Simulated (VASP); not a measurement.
Wanted: the native input for a VASP 6.6.1 run.

```
Task                   : single point
Functional             : PBE
Potentials or basis    : VASP PAW PBE potentials, release 64 (Mn_pv, S)
Cutoff                 : 520 eV
k mesh                 : 12 × 12 × 6
Occupations            : gaussian, width 0.05 eV
Spin                   : no spin polarisation
Dipole correction      : no
Further INCAR settings : ALGO = Normal; EDIFF = 1e-06; NBANDS = 27
```

The structure of MnS (Rambergite) lies in POSCAR:

```
MnS
1.0
    3.3813247957      0.0000000000      0.0000000000
   -1.6906623979      2.9283131715      0.0000000000
    0.0000000000      0.0000000000      6.0144436126
Mn S
2 2
Direct
    0.3333333333      0.6666666667      0.0125569402
    0.6666666667      0.3333333333      0.5125569402
    0.3333333333      0.6666666667      0.3724430598
    0.6666666667      0.3333333333      0.8724430598
```

This cell differs from its parent crystal: volume scaled by 0.960.

The input as run:

INCAR

```
PREC     = Accurate       # precision mode
ENCUT    = 520            # plane-wave cutoff, eV
EDIFF    = 1E-6           # SCF threshold, eV
ISMEAR   = 0              # smearing method
SIGMA    = 0.05           # smearing width, eV
LREAL    = False          # projectors in reciprocal space
LASPH    = True           # aspherical terms in the spheres
NELM     = 80             # most SCF steps
ALGO     = Normal         # electronic algorithm
ISIF     = 2              # what is computed and relaxed
LWAVE    = False          # write WAVECAR
LCHARG   = False          # write CHGCAR
GGA      = PE             # functional
NBANDS   = 27             # bands
```

KPOINTS

```
Automatic mesh
0
Gamma
  12 12 6
```

Potentials or basis: VASP PAW PBE potentials, release 64 (Mn_pv, S).

Launch:

```sh
$ cat potpaw_PBE.64/Mn_pv/POTCAR potpaw_PBE.64/S/POTCAR > POTCAR
$ mpirun -np 1 vasp_std > vasp.out
```

Results of the run:

```json
{
  "Pressure": "5.6 GPa",
  "Largest force": "0.004 eV/Å",
  "Band gap on the k mesh": "zero (band 19 reaches 8.52 eV, above the bottom of band 20 at 7.43 eV)"
}
```

Caveat: the run has no spin polarisation; semilocal functionals often make such compounds metallic where correlation or magnetic order opens a gap, which also shifts bond lengths.

Run time: 110 s on 1 thread of Intel(R) Xeon(R) Platinum 8259CL CPU @ 2.50GHz (Skylake/Cascade Lake), with other jobs on the host, peak memory 0.24 GiB.
